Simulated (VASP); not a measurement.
# B3C4 (P6/mmm) in VASP: notebook, part 2 of 2

VASP 6.6.1. Earlier steps stand in the parts before.

## Step 3: Relaxation of cell and atoms, PBE

This run uses another cell than the first one, of 10.74 Å³/atom.

File INCAR:

```
SYSTEM = B3C4
PREC = Accurate
ENCUT = 600
EDIFF = 1E-7
ISMEAR = 0
SIGMA = 0.2
LREAL = .False.
LASPH = .True.
NELM = 120
ALGO = Normal
ISIF = 3
LWAVE = .False.
LCHARG = .False.
GGA = PE
IBRION = 2
NSW = 36
EDIFFG = -0.08
GGA_COMPAT = .False.
NELMIN = 4
```

File KPOINTS:

```
regular mesh
0
Gamma
  5 5 2
  0 0 0
```

File POSCAR:

```
B3C4
1.0
    3.4415781100      0.0000000000      0.0000000000
   -1.7207890600      2.9804940800      0.0000000000
    0.0000000000      0.0000000000      7.3320309100
B C
3 4
Direct
    0.0000000000      0.0000000000      0.5000000000
    0.3333333300      0.6666666700      0.5000000000
    0.6666666700      0.3333333300      0.5000000000
    0.0000000000      0.0000000000      0.3375767800
    0.0000000000      0.0000000000      0.6624232200
    0.0000000000      0.0000000000      0.1011402500
    0.0000000000      0.0000000000      0.8988597500
```

Potentials or basis: VASP PAW PBE potentials, release 64 (B, C).

Command:

```bash
$ cat potpaw_PBE.64/B/POTCAR potpaw_PBE.64/C/POTCAR > POTCAR
$ mpirun -np 1 vasp_std > vasp.out
```

OUTCAR:

```text
SYSTEM = B3C4
   PREC = Accurate
   ENCUT = 600
   EDIFF = 1E-7
   ISMEAR = 0
   LREAL = .False.
   LASPH = .True.
   NELM = 120
   ISIF = 3
   GGA = PE
   IBRION = 2
   NSW = 36
   EDIFFG = -0.08
   NELMIN = 4

 ion  position               nearest neighbor table
   1  0.000  0.000  0.500-   4 1.19   5 1.19   2 1.99   3 1.99   3 1.99   2 1.99   3 1.99   2 1.99

   2  0.333  0.667  0.500-   3 1.99   1 1.99   3 1.99   1 1.99   1 1.99   3 1.99
   3  0.667  0.333  0.500-   2 1.99   1 1.99   2 1.99   1 1.99   1 1.99   2 1.99
   4  0.000  0.000  0.338-   1 1.19   6 1.73
   5  0.000  0.000  0.662-   1 1.19   7 1.73
   6  0.000  0.000  0.101-   7 1.48   4 1.73
   7  0.000  0.000  0.899-   6 1.48   5 1.73

  LATTYP: Found a hexagonal cell.
 ALAT       =     3.4415781100
 C/A-ratio  =     2.1304269947

  Lattice vectors:

 A1 = (   3.4415781100,   0.0000000000,   0.0000000000)
 A2 = (  -1.7207890600,   2.9804940800,   0.0000000000)
 A3 = (   0.0000000000,   0.0000000000,   7.3320309100)

Analysis of symmetry for initial positions (statically):
=====================================================================
 Subroutine PRICEL returns:
 Original cell was already a primitive cell.

 Routine SETGRP: Setting up the symmetry group for a
 hexagonal supercell.

 Subroutine GETGRP returns: Found 24 space group operations
 (whereof 24 operations were pure point group operations)
 out of a pool of 24 trial point group operations.

The static configuration has the point symmetry D_6h.

Analysis of symmetry for dynamics (positions and initial velocities):
=====================================================================
 Subroutine PRICEL returns:
 Original cell was already a primitive cell.

 Routine SETGRP: Setting up the symmetry group for a
 hexagonal supercell.

 Subroutine GETGRP returns: Found 24 space group operations
 (whereof 24 operations were pure point group operations)
 out of a pool of 24 trial point group operations.

The dynamic configuration has the point symmetry D_6h.

 Subroutine INISYM returns: Found 24 space group operations
 (whereof 24 operations are pure point group operations),
 and found     1 'primitive' translations

----------------------------------------------------------------------------------------

                                     Primitive cell

  volume of cell :      75.2091

  direct lattice vectors                    reciprocal lattice vectors
     3.441578110  0.000000000  0.000000000     0.290564377  0.167757421  0.000000000
    -1.720789060  2.980494080  0.000000000     0.000000000  0.335514842  0.000000000
     0.000000000  0.000000000  7.332030910     0.000000000  0.000000000  0.136387859

  length of vectors
     3.441578110  3.441578119  7.332030910     0.335514843  0.335514842  0.136387859

  position of ions in fractional coordinates (direct lattice)
     0.000000000  0.000000000  0.500000000
     0.333333330  0.666666670  0.500000000
     0.666666670  0.333333330  0.500000000
     0.000000000  0.000000000  0.337576780
     0.000000000  0.000000000  0.662423220
     0.000000000  0.000000000  0.101140250
     0.000000000  0.000000000  0.898859750

  ion indices of the primitive-cell ions
   primitive index   ion index
                 1           1
                 2           2
                 3           3
                 4           4
[... 26 lines left out ...]
 ===========================================

 Found     10 irreducible k-points:

 Following reciprocal coordinates:
            Coordinates               Weight
  0.000000  0.000000  0.000000      1.000000
  0.200000  0.000000  0.000000      6.000000
  0.400000  0.000000  0.000000      6.000000
  0.200000  0.200000  0.000000      6.000000
  0.400000  0.200000  0.000000      6.000000
  0.000000  0.000000  0.500000      1.000000
  0.200000  0.000000  0.500000      6.000000
  0.400000  0.000000  0.500000      6.000000
  0.200000  0.200000  0.500000      6.000000
  0.400000  0.200000  0.500000      6.000000
   k-points           NKPTS =     10   k-points in BZ     NKDIM =     10   number of bands    NBANDS=     16
   number of dos      NEDOS =    301   number of ions     NIONS =      7
   total plane-waves  NPLWV =  47040
   dimension x,y,z NGX =    28 NGY =   28 NGZ =   60
   dimension x,y,z NGXF=    56 NGYF=   56 NGZF=  120
   ions per type =               3   4
   NGX,Y,Z   is equivalent  to a cutoff of  13.53, 13.53, 13.60 a.u.
   NGXF,Y,Z  is equivalent  to a cutoff of  27.05, 27.05, 27.21 a.u.
 SYSTEM =  B3C4
   PREC   = accura    normal or accurate (medium, high low for compatibility)
   ISTART =      0    job   : 0-new  1-cont  2-samecut
   ICHARG =      2    charge: 1-file 2-atom 10-const
   ISPIN  =      1    spin polarized calculation?
   LNONCOLLINEAR =      F non collinear calculations
   LSORBIT =      F    spin-orbit coupling
   LASPH  =      T    aspherical Exc in radial PAW
   ENCUT  =  600.0 eV  44.10 Ry    6.64 a.u.   6.87  6.87 14.64*2*pi/ulx,y,z
   NELM   =    120;   NELMIN=  4; NELMDL= -5     # of ELM steps
   EDIFF  = 0.1E-06   stopping-criterion for ELM
   LREAL  =      F    real-space projection
   EDIFFG = -.8E-01   stopping-criterion for IOM
   NSW    =     36    number of steps for IOM
   IBRION =      2    ionic relax: 0-MD 1-quasi-New 2-CG
   NFREE  =      1    steps in history (QN), initial steepest desc. (CG)
   ISIF   =      3    stress and relaxation
   ISYM   =      2    0-nonsym 1-usesym 2-fastsym
   POTIM  = 0.5000    time-step for ionic-motion
   TEBEG  =    0.0;   TEEND  =   0.0 temperature during run
   PSTRESS=    0.0 pullay stress
   NELECT =      25.0000    total number of electrons
   NUPDOWN=      -1.0000    fix difference up-down
   EMIN   =  10.00;   EMAX   =-10.00  energy-range for DOS
   EFERMI =   0.00;   METHOD = LEGACY
   ISMEAR =     0;   SIGMA  =   0.20  broadening in eV -4-tet -1-fermi 0-gaus
   EFERMI_NEDOS =   21; number of points for ismear=-14 and -15
   IALGO  =     38    algorithm
   IMIX   =      4    mixing-type and parameters
     AMIX     =   0.40;   BMIX     =  1.00
     AMIX_MAG =   1.60;   BMIX_MAG =  1.00
  volume/ion in A,a.u.               =      10.74        72.51
  Fermi-wavevector in a.u.,A,eV,Ry     =   1.134048  2.143040 17.497975  1.286065
  Thomas-Fermi vector in A             =   2.270752
   LORBIT       =      0    0 simple, 1 ext, 2 COOP (PROOUT), +10 PAW based schemes
   GGA     = PE    functional components
   LHFCALC =     F    Hartree Fock is set to
   AEXX    =    0.0000 exact exchange contribution
   IVDW    =     0    specifies the selected vdW correction
   LEPSILON=     F    determine dielectric tensor
   LRPA    =     F    only Hartree local field effects (RPA)
 conjugate gradient relaxation of ions
 non-spin polarized calculation
 Gauss-broadening in eV      SIGMA  =   0.20
  energy-cutoff  :      600.00
  volume of cell :       75.21
 maximum number of plane-waves:      2521
 NGX is ok and might be reduce to    28

--------------------------------------- Ionic step        1  -------------------------------------------

 number of electron      25.0000001 magnetization

 Free energy of the ion-electron system (eV)
  ---------------------------------------------------
  ext. energy  EPLUGINS =         0.00000000
  ---------------------------------------------------
  free energy    TOTEN  =       -35.25154452 eV

  energy without entropy =      -35.19128075  energy(sigma->0) =      -35.22141264

------------------------ aborting loop because EDIFF is reached ----------------------------------------

  FORCE on cell =-STRESS in cart. coord.  units (eV):
  Direction    XX          YY          ZZ          XY          YZ          ZX
  --------------------------------------------------------------------------------------
  -------------------------------------------------------------------------------------
  Total        4.5040258      4.5040259      2.9444310     -0.0000000     -0.0000000      0.0000000
  in kB       95.9491813     95.9491818     62.7251615     -0.0000002     -0.0000000      0.0000000
  external PRESSURE =      84.8745082 kB  Pullay stress =       0.0000000 kB
[... 489 lines left out ...]
      3      -8.0735      2.00000
      4      -7.8877      2.00000
      5      -7.4283      2.00000
      6      -5.4728      2.00000
[... 8 lines left out ...]
     15       6.2351      0.00000
     16       7.9151      0.00000

[... ionic steps 4 to 19 ...]

--------------------------------------- Ionic step       20  -------------------------------------------

 number of electron      25.0000000 magnetization

------------------------ aborting loop because EDIFF is reached ----------------------------------------
[... 77 lines left out ...]
--------------------------------------- Ionic step       22  -------------------------------------------

 number of electron      25.0000000 magnetization

 Free energy of the ion-electron system (eV)
  ---------------------------------------------------
  ext. energy  EPLUGINS =         0.00000000
  ---------------------------------------------------
  free energy    TOTEN  =       -47.67156745 eV

  energy without entropy =      -47.65426244  energy(sigma->0) =      -47.66291494

 E-fermi :   3.5099     XC(G=0): -10.0821

 val. band max:        3.4202599739   @ k =   0.2000   0.0000   0.5000
 cond. band min:       3.6917343317   @ k =   0.4000   0.2000   0.5000
 fundamental gap:      0.2714743577
 Fermi energy:         3.5099158160
[... 222 lines left out ...]
  FREE ENERGIE OF THE ION-ELECTRON SYSTEM (eV)
  ---------------------------------------------------
  free  energy   TOTEN  =       -47.6715674473 eV

  energy  without entropy=      -47.6542624377  energy(sigma->0) =      -47.66291494

 reached required accuracy - stopping structural energy minimisation
```

Wall time 4.2 min (1 thread of Intel Xeon 8481C, shared host); peak memory 0.2 GiB.

Results:

```yaml
Free_energy: -47.6716 eV
Relaxed_volume: 9.79 Å³/atom
Relaxed_cell: a = 3.365 Å, b = 3.365 Å, c = 6.988 Å, α = 90.00°, β = 90.00°, γ = 120.00°
Space_group_after_relaxing_to_0.1_Å: P6/mmm (No. 191)
Pressure_after_relaxing: -0.4 GPa
Largest_force_after_relaxing: 0.079 eV/Å
Band_gap_on_the_k_mesh: zero (an odd number of electrons rules out a gap without spin polarisation)
```

Forces in eV/Å, atoms in the order of the input:
```
B    0.000  0.000  0.000
B    0.000  0.000  0.000
B    0.000  0.000  0.000
C    0.000  0.000 -0.038
C    0.000  0.000  0.038
C    0.000  0.000 -0.079
C    0.000  0.000  0.079
```

Final structure:
```
CELL_PARAMETERS angstrom
3.36460 0.00000 0.00000
-1.68230 2.91383 0.00000
0.00000 0.00000 6.98815
ATOMIC_POSITIONS crystal
B 0.00000 0.00000 0.50000
B 0.33333 0.66667 0.50000
B 0.66667 0.33333 0.50000
C 0.00000 0.00000 0.27409
C 0.00000 0.00000 0.72591
C 0.00000 0.00000 0.09444
C 0.00000 0.00000 0.90556
```

Caveat: the k points lie up to 0.45 Å⁻¹ apart in the final cell, too coarse for converged energies and pressures of a metal; an odd number of electrons without spin polarisation forces a metal; a magnetic or distorted state may lie lower; the relaxation stopped at a loose force limit of 0.08 eV/Å, so its end isn't a converged minimum.

The gap in the log of VASP goes by the Fermi energy; the results here count the filled bands.